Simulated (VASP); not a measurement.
# PdS2 (Fm-3m) in VASP: notebook, part 2 of 2

VASP 6.6.1.

**5. Single point, LDA+U, collinear spin**

Input file INCAR:

```
PREC = Accurate
ENCUT = 500
EDIFF = 1E-6
ISMEAR = 0
SIGMA = 0.05
LREAL = False
LASPH = True
NELM = 200
ALGO = Normal
ISIF = 2
LWAVE = False
LCHARG = False
ISPIN = 2
MAGMOM = 4 0 0
LORBIT = 11
LMAXMIX = 4
LDAU = True
LDAUTYPE = 1
LDAUL = 2 -1
LDAUU = 3 0
LDAUJ = 0.9 0
LDAUPRINT = 1
NBANDS = 22
GGA_COMPAT = False
```

Input file KPOINTS:

```
regular mesh
0
Gamma
  6 6 6
```

Input file POSCAR:

```
PdS2
1.0
    0.0000000000      2.9540081000      2.9540081000
    2.9540081000      0.0000000000      2.9540081000
    2.9540081000      2.9540081000      0.0000000000
Pd S
1 2
Direct
    0.0000000000      0.0000000000      0.0000000000
    0.2500000000      0.2500000000      0.2500000000
    0.7500000000      0.7500000000      0.7500000000
```

Potentials or basis: VASP PAW LDA potentials, release 64 (Pd, S).

Launch:

```console
> cat potpaw_LDA.64/Pd/POTCAR potpaw_LDA.64/S/POTCAR > POTCAR
> mpirun -np 1 vasp_std > vasp.out
```

OUTCAR:

```text
PREC = Accurate
   ENCUT = 500
   EDIFF = 1E-6
   ISMEAR = 0
   LREAL = False
   LASPH = True
   NELM = 200
   ISIF = 2
   ISPIN = 2
   LORBIT = 11

 ion  position               nearest neighbor table
   1  0.000  0.000  0.000-   2 2.56   3 2.56   3 2.56   3 2.56   3 2.56   2 2.56   2 2.56   2 2.56

   2  0.250  0.250  0.250-   1 2.56   1 2.56   1 2.56   1 2.56
   3  0.750  0.750  0.750-   1 2.56   1 2.56   1 2.56   1 2.56

  LATTYP: Found a face centered cubic cell.
 ALAT       =     5.9080162000

  Lattice vectors:

 A1 = (   0.0000000000,   2.9540081000,   2.9540081000)
 A2 = (   2.9540081000,   0.0000000000,   2.9540081000)
 A3 = (   2.9540081000,   2.9540081000,   0.0000000000)

Analysis of symmetry for initial positions (statically):
=====================================================================
 Subroutine PRICEL returns:
 Original cell was already a primitive cell.

 Routine SETGRP: Setting up the symmetry group for a
 face centered cubic supercell.

 Subroutine GETGRP returns: Found 48 space group operations
 (whereof 48 operations were pure point group operations)
 out of a pool of 48 trial point group operations.

The static configuration has the point symmetry O_h .

Analysis of symmetry for dynamics (positions and initial velocities):
=====================================================================
 Subroutine PRICEL returns:
 Original cell was already a primitive cell.

 Routine SETGRP: Setting up the symmetry group for a
 face centered cubic supercell.

 Subroutine GETGRP returns: Found 48 space group operations
 (whereof 48 operations were pure point group operations)
 out of a pool of 48 trial point group operations.

The dynamic configuration has the point symmetry O_h .

Analysis of structural, dynamic, and magnetic symmetry:
=====================================================================
 Subroutine PRICEL returns:
 Original cell was already a primitive cell.

 Routine SETGRP: Setting up the symmetry group for a
 face centered cubic supercell.

 Subroutine GETGRP returns: Found 48 space group operations
 (whereof 48 operations were pure point group operations)
 out of a pool of 48 trial point group operations.

The overall configuration has the point symmetry O_h .

 Subroutine INISYM returns: Found 48 space group operations
 (whereof 48 operations are pure point group operations),
 and found     1 'primitive' translations

----------------------------------------------------------------------------------------

                                     Primitive cell

  volume of cell :      51.5543

  direct lattice vectors                    reciprocal lattice vectors
     0.000000000  2.954008100  2.954008100    -0.169261553  0.169261553  0.169261553
[... 119 lines left out ...]
   NGX = 15   NGY = 15   NGZ = 15

 number of electron      21.9999995 magnetization       0.1046928

atom =   1  type =  1  l = 2

 onsite density matrix

spin component  1

  0.8345  0.0000  0.0000 -0.0000  0.0000
  0.0000  0.8345 -0.0000 -0.0000  0.0000
  0.0000 -0.0000  0.9204  0.0000  0.0000
 -0.0000 -0.0000  0.0000  0.8345  0.0000
  0.0000  0.0000  0.0000  0.0000  0.9204

spin component  2

  0.8346  0.0000  0.0000 -0.0000  0.0000
  0.0000  0.8346 -0.0000 -0.0000  0.0000
  0.0000 -0.0000  0.9204  0.0000  0.0000
 -0.0000 -0.0000  0.0000  0.8346  0.0000
  0.0000  0.0000  0.0000  0.0000  0.9204

 occupancies and eigenvectors

  o =  0.8345  v =  1.0000  0.0000  0.0000  0.0000  0.0000  0.0000  0.0000  0.0000  0.0000  0.0000      0.0000  0.0000  0.0000  0.0000  0.0000  0.0000  0.0000  0.0000  0.0000  0.0000
  o =  0.8345  v =  0.0000  0.1033  0.0000  0.9946 -0.0000  0.0000  0.0000  0.0000  0.0000  0.0000      0.0000  0.0000  0.0000  0.0000  0.0000  0.0000  0.0000  0.0000  0.0000  0.0000
  o =  0.8345  v =  0.0000  0.9946  0.0000 -0.1033 -0.0000  0.0000  0.0000  0.0000  0.0000  0.0000      0.0000  0.0000  0.0000  0.0000  0.0000  0.0000  0.0000  0.0000  0.0000  0.0000
  o =  0.8346  v =  0.0000  0.0000  0.0000  0.0000  0.0000  0.0000 -0.9967 -0.0000  0.0815 -0.0000      0.0000  0.0000  0.0000  0.0000  0.0000  0.0000  0.0000  0.0000  0.0000  0.0000
  o =  0.8346  v =  0.0000  0.0000  0.0000  0.0000  0.0000  0.0000  0.0815 -0.0000  0.9967  0.0000      0.0000  0.0000  0.0000  0.0000  0.0000  0.0000  0.0000  0.0000  0.0000  0.0000
  o =  0.8346  v =  0.0000  0.0000  0.0000  0.0000  0.0000  1.0000  0.0000  0.0000  0.0000  0.0000      0.0000  0.0000  0.0000  0.0000  0.0000  0.0000  0.0000  0.0000  0.0000  0.0000
  o =  0.9204  v =  0.0000 -0.0000  0.9998 -0.0000 -0.0187  0.0000  0.0000  0.0000  0.0000  0.0000      0.0000  0.0000  0.0000  0.0000  0.0000  0.0000  0.0000  0.0000  0.0000  0.0000
  o =  0.9204  v =  0.0000 -0.0000 -0.0187 -0.0000 -0.9998  0.0000  0.0000  0.0000  0.0000  0.0000      0.0000  0.0000  0.0000  0.0000  0.0000  0.0000  0.0000  0.0000  0.0000  0.0000
  o =  0.9204  v =  0.0000  0.0000  0.0000  0.0000  0.0000  0.0000  0.0000  0.0978 -0.0000 -0.9952      0.0000  0.0000  0.0000  0.0000  0.0000  0.0000  0.0000  0.0000  0.0000  0.0000
  o =  0.9204  v =  0.0000  0.0000  0.0000  0.0000  0.0000  0.0000 -0.0000  0.9952  0.0000  0.0978      0.0000  0.0000  0.0000  0.0000  0.0000  0.0000  0.0000  0.0000  0.0000  0.0000

 number of electron      21.9999995 magnetization      -0.0017818

 Free energy of the ion-electron system (eV)
  ---------------------------------------------------
  ext. energy  EPLUGINS =         0.00000000
  ---------------------------------------------------
  free energy    TOTEN  =       -14.27810292 eV

  energy without entropy =      -14.27153314  energy(sigma->0) =      -14.27481803

 E-fermi :   7.4619     XC(G=0): -11.2767

 val. band max:        7.4247047543   @ k =  -0.1667   0.1667   0.0000
 cond. band min:       7.4739681537   @ k =   0.1667   0.1667   0.0000
 fundamental gap:      0.0492633994
 Fermi energy:         7.4618760693

 spin component 1

 k-point     1 :       0.0000    0.0000    0.0000
  band No.  band energies     occupation
      1      -8.1926      1.00000
      2      -3.7372      1.00000
      3       0.6409      1.00000
      4       0.6409      1.00000
      5       0.6409      1.00000
      6       3.3348      1.00000
[... 389 lines left out ...]
     21      20.1635      0.00000
     22      21.0690      0.00000
 Fermi energy:         7.4618760693

 spin component 2

 k-point     1 :       0.0000    0.0000    0.0000
  band No.  band energies     occupation
      1      -8.1930      1.00000
      2      -3.7376      1.00000
      3       0.6403      1.00000
      4       0.6403      1.00000
      5       0.6403      1.00000
      6       3.3344      1.00000
[... 389 lines left out ...]
     21      20.1631      0.00000
     22      21.0687      0.00000

------------------------ aborting loop because EDIFF is reached ----------------------------------------

  FORCE on cell =-STRESS in cart. coord.  units (eV):
  Direction    XX          YY          ZZ          XY          YZ          ZX
  --------------------------------------------------------------------------------------
  -------------------------------------------------------------------------------------
  Total       -1.8963803     -1.8963803     -1.8963803      0.0000000      0.0000000     -0.0000000
  in kB      -58.9346869    -58.9346869    -58.9346869      0.0000000      0.0000000     -0.0000000
  external PRESSURE =     -58.9346869 kB  Pullay stress =       0.0000000 kB

 VOLUME and BASIS-vectors are now :
 -----------------------------------------------------------------------------
  energy-cutoff  :      500.00
  volume of cell :       51.55
      direct lattice vectors                 reciprocal lattice vectors
     0.000000000  2.954008100  2.954008100    -0.169261553  0.169261553  0.169261553
     2.954008100  0.000000000  2.954008100     0.169261553 -0.169261553  0.169261553
     2.954008100  2.954008100  0.000000000     0.169261553  0.169261553 -0.169261553

 POSITION                                       TOTAL-FORCE (eV/Angst)
 -----------------------------------------------------------------------------------
      0.00000      0.00000      0.00000         0.000000      0.000000     -0.000000
      1.47700      1.47700      1.47700         0.000000      0.000000      0.000000
      4.43101      4.43101      4.43101        -0.000000     -0.000000     -0.000000
 -----------------------------------------------------------------------------------
    total drift:                                0.000000     -0.000000     -0.000000

  FREE ENERGIE OF THE ION-ELECTRON SYSTEM (eV)
  ---------------------------------------------------
  free  energy   TOTEN  =       -14.2781029203 eV

  energy  without entropy=      -14.2715331419  energy(sigma->0) =      -14.27481803

 total charge

# of ion       s       p       d       tot
------------------------------------------
    1        0.399   0.539   8.641   9.579
    2        1.427   2.102   0.000   3.529
    3        1.427   2.102   0.000   3.529
--------------------------------------------------
tot          3.252   4.743   8.641  16.636

 magnetization (x)

# of ion       s       p       d       tot
------------------------------------------
    1        0.000   0.000  -0.001  -0.001
    2       -0.000  -0.000   0.000  -0.000
    3       -0.000  -0.000   0.000  -0.000
--------------------------------------------------
tot         -0.000  -0.001  -0.001  -0.001
```

stdout:

```text
POSCAR found type information on POSCAR PdS
 POSCAR found :  2 types and       3 ions
 scaLAPACK will be used
 LDA part: xc-table for (Slater(with rela. corr.)+CA(PZ))
 , standard interpolation
 POSCAR, INCAR and KPOINTS ok, starting setup
 FFT: planning ... GRIDC
 FFT: planning ... GRID_SOFT
 FFT: planning ... GRID
 WAVECAR not read
 entering main loop
```

It took 50 s on 1 thread of Intel Xeon 8481C, shared host; peak memory 0.17 GiB.

Results:

```
Free energy                                           : -14.2781 eV
Pressure                                              : -5.9 GPa
Band gap on the k mesh                                : zero (filled and empty bands overlap)
Net moment                                            : 0.00 μB per cell
Valence electrons inside the program's atomic spheres : Pd 9.58; S 3.53
```

Eigenvalues of the final occupation matrices:
```csv
site,spin,trace,eigenvalues
site 1 d,1,4.34,0.83 0.83 0.83 0.92 0.92
site 1 d,2,4.34,0.83 0.83 0.83 0.92 0.92
```

Caveat: the cell stands under tension.

**6. Summary**

| spin | fixed moment (μB) | pressure (GPa) | moment (μB) |
| --- | --- | --- | --- |
| collinear | - | -5.9 | 0.00 |
| collinear | 3.0 | 0.2 | 3.00 |
| collinear, zero start | 0.0 | -5.9 | 0.00 |

Alike in all rows: task single point; level LDA+U; potentials or basis VASP PAW LDA potentials, release 64 (Pd, S); Pd d U = 3.0 eV, J = 0.9 eV; cell as given; k mesh 6 × 6 × 6; cutoff (eV) 500; smearing gaussian 0.05 eV.

Caveats: the cell stands under tension (at least some runs); the total moment is fixed, so each spin has its own Fermi level and the state may be an excited one (at least some runs); the total moment is fixed, so each spin has its own Fermi level (at least some runs).

Total energies depend on the potentials used, so only differences within one code and one set of settings carry meaning.

The gap in the log of VASP goes by the Fermi energy; the results here count the filled bands.